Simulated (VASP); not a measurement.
# Sr (Cmcm) in VASP: notebook

Sr is run at these levels: PBEsol; tasks: single point.

Program: VASP 6.6.1. These are calculated values, not measurements. Logs are shortened: lines on timing, memory, paths and dates and some standing lists are left out, and cuts for length are marked.

**1. The cell of the first run**

The structure is orthorhombic, space group Cmcm (No. 63). The conventional cell has a = 4.048 Å, b = 7.265 Å, c = 6.879 Å, α = 90.00°, β = 90.00°, γ = 90.00°. Sr (site symmetry m2m) has 12 Sr at 4.05 to 4.21 Å within 5.3 Å.

**2. Single point, PBEsol**

Input file INCAR:

```
SYSTEM = Sr
PREC = Accurate
ENCUT = 520
EDIFF = 1E-6
ISMEAR = 0
SIGMA = 0.15
LREAL = .False.
LASPH = .True.
NELM = 100
ALGO = Normal
ISIF = 2
LWAVE = .False.
LCHARG = .False.
GGA = PS
NBANDS = 17
```

Input file KPOINTS:

```
regular mesh
0
Gamma
  12 12 8
  0 0 0
```

Input file POSCAR:

```
Sr
1.0
    4.0477279047      0.0000000000      0.0000000000
   -2.0238639523      3.6325753296      0.0000000000
    0.0000000000      0.0000000000      6.8785266073
Sr
2
Direct
    0.3333333333      0.6666666667      0.2500000000
    0.6666666667      0.3333333333      0.7500000000
```

Potentials or basis: VASP PAW PBE potentials, release 64 (Sr_sv).

Command:

```sh
$ cat potpaw_PBE.64/Sr_sv/POTCAR > POTCAR
$ mpirun -np 1 vasp_std > vasp.out
```

OUTCAR:

```text
SYSTEM = Sr
   PREC = Accurate
   ENCUT = 520
   EDIFF = 1E-6
   ISMEAR = 0
   LREAL = .False.
   LASPH = .True.
   NELM = 100
   ISIF = 2
   GGA = PS

 ion  position               nearest neighbor table
   1  0.333  0.667  0.250-   2 4.17   2 4.17   2 4.17   2 4.17   2 4.21   2 4.21
   2  0.667  0.333  0.750-   1 4.17   1 4.17   1 4.17   1 4.17   1 4.21   1 4.21

  LATTYP: Found a base centered orthorhombic cell.
 ALAT       =     4.0477279047
 B/A-ratio  =     1.7948713032
 C/A-ratio  =     1.6993549886

  Lattice vectors:

 A1 = (   2.0238639523,  -3.6325753296,   0.0000000000)
 A2 = (   2.0238639524,   3.6325753296,   0.0000000000)
 A3 = (   0.0000000000,   0.0000000000,   6.8785266073)

Analysis of symmetry for initial positions (statically):
=====================================================================
 Subroutine PRICEL returns:
 Original cell was already a primitive cell.

 Routine SETGRP: Setting up the symmetry group for a
 base centered orthorhombic supercell.

 Subroutine GETGRP returns: Found  8 space group operations
 (whereof  4 operations were pure point group operations)
 out of a pool of  8 trial point group operations.

The static configuration has the point symmetry C_2h.
 The point group associated with its full space group is D_2h.

Analysis of symmetry for dynamics (positions and initial velocities):
=====================================================================
 Subroutine PRICEL returns:
 Original cell was already a primitive cell.

 Routine SETGRP: Setting up the symmetry group for a
 base centered orthorhombic supercell.

 Subroutine GETGRP returns: Found  8 space group operations
 (whereof  4 operations were pure point group operations)
 out of a pool of  8 trial point group operations.

The dynamic configuration has the point symmetry C_2h.
 The point group associated with its full space group is D_2h.

 Subroutine INISYM returns: Found  8 space group operations
 (whereof  4 operations are pure point group operations),
 and found     1 'primitive' translations

----------------------------------------------------------------------------------------

                                     Primitive cell

  volume of cell :     101.1396

  direct lattice vectors                    reciprocal lattice vectors
     4.047727905  0.000000000  0.000000000     0.247052179  0.137643395  0.000000000
    -2.023863952  3.632575330  0.000000000     0.000000000  0.275286789  0.000000000
     0.000000000  0.000000000  6.878526607     0.000000000  0.000000000  0.145379971

  length of vectors
     4.047727905  4.158320433  6.878526607     0.282808210  0.275286789  0.145379971

  position of ions in fractional coordinates (direct lattice)
     0.333333333  0.666666667  0.250000000
     0.666666667  0.333333333  0.750000000

  ion indices of the primitive-cell ions
   primitive index   ion index
                 1           1
                 2           2

----------------------------------------------------------------------------------------

 KPOINTS: regular mesh

Automatic generation of k-mesh.
 Grid dimensions read from file:
 generate k-points for:   12   12    8

 Generating k-lattice:

  Cartesian coordinates                     Fractional coordinates (reciprocal lattice)
     0.020587682  0.011470283  0.000000000     0.083333333  0.000000000  0.000000000
     0.000000000  0.022940566  0.000000000     0.000000000  0.083333333  0.000000000
     0.000000000  0.000000000  0.018172496     0.000000000  0.000000000  0.125000000

  Length of vectors
     0.023567351  0.022940566  0.018172496

  Shift w.r.t. Gamma in fractional coordinates (k-lattice)
     0.000000000  0.000000000  0.000000000

 Subroutine IBZKPT returns following result:
 ===========================================

 Found    215 irreducible k-points:

 Following reciprocal coordinates:
            Coordinates               Weight
  0.000000  0.000000  0.000000      1.000000
  0.083333  0.000000  0.000000      4.000000
  0.166667  0.000000  0.000000      4.000000
  0.250000  0.000000  0.000000      4.000000
  0.333333  0.000000  0.000000      4.000000
  0.416667  0.000000  0.000000      4.000000
[... 16 lines left out ...]
  0.333333  0.166667  0.000000      4.000000
  0.416667  0.166667  0.000000      4.000000
 [... further k-points ...]
   k-points           NKPTS =    215   k-points in BZ     NKDIM =    215   number of bands    NBANDS=     17
   number of dos      NEDOS =    301   number of ions     NIONS =      2
   total plane-waves  NPLWV =  51840
   dimension x,y,z NGX =    30 NGY =   32 NGZ =   54
   dimension x,y,z NGXF=    60 NGYF=   64 NGZF=  108
   ions per type =               2
   NGX,Y,Z   is equivalent  to a cutoff of  12.32, 12.79, 13.05 a.u.
   NGXF,Y,Z  is equivalent  to a cutoff of  24.64, 25.59, 26.10 a.u.
 SYSTEM =  Sr
   PREC   = accura    normal or accurate (medium, high low for compatibility)
   ISTART =      0    job   : 0-new  1-cont  2-samecut
   ICHARG =      2    charge: 1-file 2-atom 10-const
   ISPIN  =      1    spin polarized calculation?
   LNONCOLLINEAR =      F non collinear calculations
   LSORBIT =      F    spin-orbit coupling
   LASPH  =      T    aspherical Exc in radial PAW
   ENCUT  =  520.0 eV  38.22 Ry    6.18 a.u.   7.53  7.73 12.79*2*pi/ulx,y,z
   NELM   =    100;   NELMIN=  2; NELMDL= -5     # of ELM steps
   EDIFF  = 0.1E-05   stopping-criterion for ELM
   LREAL  =      F    real-space projection
[... 7 lines left out ...]
   TEBEG  =    0.0;   TEEND  =   0.0 temperature during run
   PSTRESS=    0.0 pullay stress
   NELECT =      20.0000    total number of electrons
   NUPDOWN=      -1.0000    fix difference up-down
   EMIN   =  10.00;   EMAX   =-10.00  energy-range for DOS
   EFERMI =   0.00;   METHOD = LEGACY
   ISMEAR =     0;   SIGMA  =   0.15  broadening in eV -4-tet -1-fermi 0-gaus
   EFERMI_NEDOS =   21; number of points for ismear=-14 and -15
   IALGO  =     38    algorithm
   IMIX   =      4    mixing-type and parameters
     AMIX     =   0.40;   BMIX     =  1.00
     AMIX_MAG =   1.60;   BMIX_MAG =  1.00
  volume/ion in A,a.u.               =      50.57       341.26
  Fermi-wavevector in a.u.,A,eV,Ry     =   0.953772  1.802367 12.376951  0.909680
  Thomas-Fermi vector in A             =   2.082457
   LORBIT       =      0    0 simple, 1 ext, 2 COOP (PROOUT), +10 PAW based schemes
   GGA     = PS    functional components
   LHFCALC =     F    Hartree Fock is set to
   AEXX    =    0.0000 exact exchange contribution
   IVDW    =     0    specifies the selected vdW correction
   LEPSILON=     F    determine dielectric tensor
   LRPA    =     F    only Hartree local field effects (RPA)
 non-spin polarized calculation
 Gauss-broadening in eV      SIGMA  =   0.15
  energy-cutoff  :      520.00
  volume of cell :      101.14
 maximum number of plane-waves:      2752
   NGX = 15   NGY = 15   NGZ = 25

 number of electron      20.0000000 magnetization

 Free energy of the ion-electron system (eV)
  ---------------------------------------------------
  ext. energy  EPLUGINS =         0.00000000
  ---------------------------------------------------
  free energy    TOTEN  =        -3.67316007 eV

  energy without entropy =       -3.64454272  energy(sigma->0) =       -3.65885139

 E-fermi :   1.7888     XC(G=0):  -7.6960

 val. band max:        1.7887076058   @ k =   0.3333   0.3333   0.0000
 cond. band min:       1.7912171525   @ k =   0.0833   0.4167   0.0000
 fundamental gap:      0.0025095467
 Fermi energy:         1.7887619411

 k-point     1 :       0.0000    0.0000    0.0000
  band No.  band energies     occupation
      1     -34.5840      2.00000
      2     -34.5650      2.00000
      3     -16.7209      2.00000
      4     -16.5019      2.00000
      5     -16.4962      2.00000
      6     -16.4702      2.00000
[... 9 lines left out ...]
     16       4.7902      0.00000
     17       5.2506      0.00000

 k-point     2 :       0.0833    0.0000    0.0000
  band No.  band energies     occupation
      1     -34.5826      2.00000
      2     -34.5642      2.00000
      3     -16.7148      2.00000
      4     -16.5132      2.00000
      5     -16.5051      2.00000
      6     -16.4819      2.00000
[... 9 lines left out ...]
     16       4.7196      0.00000
     17       5.0512      0.00000

 k-point     3 :       0.1667    0.0000    0.0000
  band No.  band energies     occupation
      1     -34.5787      2.00000
      2     -34.5620      2.00000
      3     -16.6974      2.00000
      4     -16.5554      2.00000
      5     -16.5251      2.00000
      6     -16.5176      2.00000
[... 9 lines left out ...]
     16       4.6248      0.00000
     17       4.8096      0.00000

 k-point     4 :       0.2500    0.0000    0.0000
  band No.  band energies     occupation
      1     -34.5733      2.00000
      2     -34.5592      2.00000
      3     -16.6714      2.00000
      4     -16.6137      2.00000
      5     -16.5822      2.00000
      6     -16.5343      2.00000
[... 9 lines left out ...]
     16       4.9458      0.00000
     17       5.0311      0.00000

 k-point     5 :       0.3333    0.0000    0.0000
  band No.  band energies     occupation
      1     -34.5675      2.00000
      2     -34.5567      2.00000
      3     -16.6719      2.00000
      4     -16.6410      2.00000
      5     -16.6377      2.00000
      6     -16.5503      2.00000
[... 9 lines left out ...]
     16       5.4408      0.00000
     17       5.6806      0.00000

 k-point     6 :       0.4167    0.0000    0.0000
  band No.  band energies     occupation
      1     -34.5628      2.00000
      2     -34.5554      2.00000
      3     -16.7144      2.00000
      4     -16.6774      2.00000
      5     -16.6128      2.00000
      6     -16.5618      2.00000
[... 9 lines left out ...]
     16       5.9826      0.00000
     17       6.4725      0.00000

 k-point     7 :       0.5000    0.0000    0.0000
  band No.  band energies     occupation
      1     -34.5608      2.00000
      2     -34.5551      2.00000
      3     -16.7299      2.00000
      4     -16.6917      2.00000
      5     -16.5994      2.00000
      6     -16.5660      2.00000
[... 9 lines left out ...]
     16       6.3712      0.00000
     17       7.0444      0.00000

 k-point     8 :       0.0000    0.0833    0.0000
  band No.  band energies     occupation
      1     -34.5828      2.00000
      2     -34.5644      2.00000
      3     -16.7153      2.00000
      4     -16.5157      2.00000
      5     -16.5000      2.00000
      6     -16.4845      2.00000
[... 9 lines left out ...]
     16       4.8899      0.00000
     17       4.9673      0.00000
[... 203 lines left out ...]
      1     -34.5795      2.00000
      2     -34.5627      2.00000
      3     -16.6995      2.00000
      4     -16.5534      2.00000
      5     -16.5230      2.00000
      6     -16.5102      2.00000
[... 9 lines left out ...]
     16       4.7810      0.00000
     17       4.9678      0.00000

 k-point    20 :       0.0833    0.1667    0.0000
  band No.  band energies     occupation
      1     -34.5764      2.00000
      2     -34.5611      2.00000
      3     -16.6842      2.00000
      4     -16.5799      2.00000
      5     -16.5589      2.00000
      6     -16.5193      2.00000
[... 9 lines left out ...]
     16       4.7055      0.00000
     17       5.0477      0.00000

 k-point    21 :       0.1667    0.1667    0.0000
  band No.  band energies     occupation
      1     -34.5717      2.00000
      2     -34.5589      2.00000
      3     -16.6606      2.00000
      4     -16.6095      2.00000
      5     -16.6052      2.00000
      6     -16.5406      2.00000
[... 9 lines left out ...]
     16       4.9434      0.00000
     17       5.4575      0.00000

 k-point    22 :       0.2500    0.1667    0.0000
  band No.  band energies     occupation
      1     -34.5664      2.00000
      2     -34.5568      2.00000
      3     -16.6554      2.00000
      4     -16.6336      2.00000
      5     -16.6320      2.00000
      6     -16.5699      2.00000
[... 9 lines left out ...]
     16       5.3114      0.00000
     17       5.8101      0.00000

 k-point    23 :       0.3333    0.1667    0.0000
  band No.  band energies     occupation
      1     -34.5618      2.00000
      2     -34.5556      2.00000
      3     -16.6933      2.00000
      4     -16.6573      2.00000
      5     -16.6038      2.00000
      6     -16.5912      2.00000
[... 9 lines left out ...]
     16       5.6957      0.00000
     17       6.0094      0.00000

 k-point    24 :       0.4167    0.1667    0.0000
  band No.  band energies     occupation
      1     -34.5594      2.00000
      2     -34.5553      2.00000
      3     -16.7119      2.00000
      4     -16.6750      2.00000
      5     -16.5936      2.00000
      6     -16.5876      2.00000
[... 9 lines left out ...]
     16       5.9711      0.00000
     17       6.0817      0.00000

 [... further k-points ...]

------------------------ aborting loop because EDIFF is reached ----------------------------------------

  FORCE on cell =-STRESS in cart. coord.  units (eV):
  Direction    XX          YY          ZZ          XY          YZ          ZX
  --------------------------------------------------------------------------------------
  -------------------------------------------------------------------------------------
  Total        0.6211187      0.1301898      0.0988740      0.0000000      0.0000000      0.0000000
  in kB        9.8392911      2.0623674      1.5662862      0.0000000      0.0000000      0.0000000
  external PRESSURE =       4.4893149 kB  Pullay stress =       0.0000000 kB

 VOLUME and BASIS-vectors are now :
 -----------------------------------------------------------------------------
  energy-cutoff  :      520.00
  volume of cell :      101.14
      direct lattice vectors                 reciprocal lattice vectors
     4.047727905  0.000000000  0.000000000     0.247052179  0.137643395  0.000000000
    -2.023863952  3.632575330  0.000000000     0.000000000  0.275286789  0.000000000
     0.000000000  0.000000000  6.878526607     0.000000000  0.000000000  0.145379971

 POSITION                                       TOTAL-FORCE (eV/Angst)
 -----------------------------------------------------------------------------------
     -0.00000      2.42172      1.71963         0.000000      0.033069      0.000000
      2.02386      1.21086      5.15889        -0.000000     -0.033069      0.000000
 -----------------------------------------------------------------------------------
    total drift:                                0.000000     -0.000000      0.000000

  FREE ENERGIE OF THE ION-ELECTRON SYSTEM (eV)
  ---------------------------------------------------
  free  energy   TOTEN  =        -3.6731600663 eV

  energy  without entropy=       -3.6445427197  energy(sigma->0) =       -3.65885139
```

Wall time 3.1 min (1 thread of AMD EPYC 9R45 (Zen 5), shared host); peak memory 0.41 GiB.

What came out:

| Item | Value |
| --- | --- |
| Free energy | -3.6732 eV |
| Pressure | 0.4 GPa |
| Largest force | 0.033 eV/Å |
| Band gap on the k mesh | zero (bands 10 and 11 overlap by 0.17 eV) |

Forces on the atoms (eV/Å):
```
Sr   0.000  0.033  0.000
Sr   0.000 -0.033  0.000
```

Caveat: the PAW data sets were made with another functional, which shifts forces and pressure a little.

**3. Single point, PBEsol**

This run uses another cell than the first one, of 54.24 Å³/atom.

Input file INCAR:

```
SYSTEM = Sr
  ALGO = Normal
  EDIFF = 1E-7
  ENCUT = 520
  GGA = PS
  ISIF = 2
  ISMEAR = 0
  LASPH = .True.
  LCHARG = .True.
  LELF = .True.
  LREAL = .False.
  LVHAR = .True.
  LWAVE = .False.
  NBANDS = 17
  NELM = 100
  PREC = Accurate
  SIGMA = 0.15
```

Input file KPOINTS:

```
k-points
0
Gamma
  12 12 8
  0 0 0
```

Input file POSCAR:

```
Sr
1.0
    4.3413454729      0.0000000000      0.0000000000
   -2.1706727365      3.6325753296      0.0000000000
    0.0000000000      0.0000000000      6.8785266073
Sr
2
Direct
    0.3333333333      0.6666666667      0.2500000000
    0.6666666667      0.3333333333      0.7500000000
```

Potentials or basis: VASP PAW PBE potentials, release 64 (Sr_sv).

Command:

```sh
$ cat potpaw_PBE.64/Sr_sv/POTCAR > POTCAR
$ mpirun -np 1 vasp_std > vasp.out
```

It took 5.1 min on 1 thread of AMD EPYC 9R45 (Zen 5), shared host; peak memory 0.43 GiB.

The run converged. Its results:

* Free energy: -3.6746 eV
* Pressure: -0.4 GPa
* Largest force: 0.032 eV/Å
* Band gap on the k mesh: zero (bands 10 and 11 overlap by 0.27 eV)

Forces in eV/Å, atoms in the order of the input:
```
Sr   0.000 -0.032  0.000
Sr   0.000  0.032  0.000
```

Stress tensor (GPa, compression positive):
```
-0.80  0.00  0.00
 0.00 -0.21  0.00
 0.00  0.00 -0.16
```

Levels at points of the mesh, in eV from the Fermi level:
```tsv
k point	band 6	band 7	band 8	band 9	band 10	band 11	band 12	band 13	band 14	band 15
(0.00, 0.00, 0.00)	-18.43	-18.42	-18.42	-3.70	-1.14	0.12	2.10	2.36	2.44	2.55
(0.50, 0.00, 0.00)	-18.50	-18.47	-18.45	-1.21	-0.60	0.05	0.20	1.30	1.89	2.21
(0.00, 0.50, 0.00)	-18.51	-18.48	-18.46	-1.09	-0.50	0.07	0.21	1.39	1.99	2.01
(0.00, 0.00, 0.50)	-18.44	-18.44	-18.44	-2.73	-2.73	1.30	1.30	2.11	2.11	2.40
(0.50, 0.00, 0.50)	-18.48	-18.47	-18.47	-0.87	-0.87	0.21	0.21	1.32	1.32	3.02
(0.00, 0.50, 0.50)	-18.49	-18.48	-18.48	-0.80	-0.80	0.30	0.30	1.35	1.35	2.81
```

Caveat: the PAW data sets were made with another functional, which shifts forces and pressure a little.

The gap in the log of VASP goes by the Fermi energy; the results here count the filled bands.